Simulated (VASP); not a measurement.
## Zn: single point with LDA

Zn:

```
Zn
1.0
    -1.72003    1.52541    1.52541
     1.52541   -1.72003    1.52541
     1.52541    1.52541   -1.72003
Zn
1
Direct
  0.00000 0.00000 0.00000
```

```
Program             : VASP 6.6.1
Task                : single point
Functional          : LDA
Potentials or basis : VASP PAW LDA potentials, release 64 (Zn)
Cutoff              : 520 eV
k mesh              : 22 × 22 × 22
Occupations         : gaussian, width 0.15 eV
Spin                : no spin polarisation
```

```yaml
Pressure: 5.1 GPa
Band_gap_on_the_k_mesh: zero (bands 6 and 7 overlap by 5.69 eV)
```

Stress tensor (GPa, compression positive):
```
5.05 8.87 8.87
8.87 5.05 8.87
8.87 8.87 5.05
```

Levels at points of the mesh, in eV from the Fermi level:
| k point | band 2 | band 3 | band 4 | band 5 | band 6 | band 7 | band 8 | band 9 | band 10 | band 11 |
| --- | --- | --- | --- | --- | --- | --- | --- | --- | --- | --- |
| (0.00, 0.00, 0.00) | -8.58 | -7.83 | -7.83 | -7.19 | -7.19 | 16.31 | 16.31 | 18.81 | 20.32 | 20.32 |
| (0.50, 0.00, 0.00) | -8.25 | -7.50 | -7.42 | -6.84 | -1.85 | 1.17 | 11.21 | 13.13 | 15.87 | 17.37 |
| (0.50, 0.50, 0.00) | -8.49 | -7.20 | -7.17 | -7.01 | -3.48 | -2.02 | 9.74 | 14.29 | 19.37 | 23.47 |
| (0.50, 0.50, 0.50) | -8.69 | -7.22 | -7.22 | -6.69 | 3.67 | 5.43 | 5.43 | 9.19 | 9.58 | 9.58 |

Run time: 100 s on 1 thread of AMD EPYC 9R45 96-Core Processor (Zen 5) (shared host), peak memory 0.24 GiB.

Caveat: the cell stands under pressure.
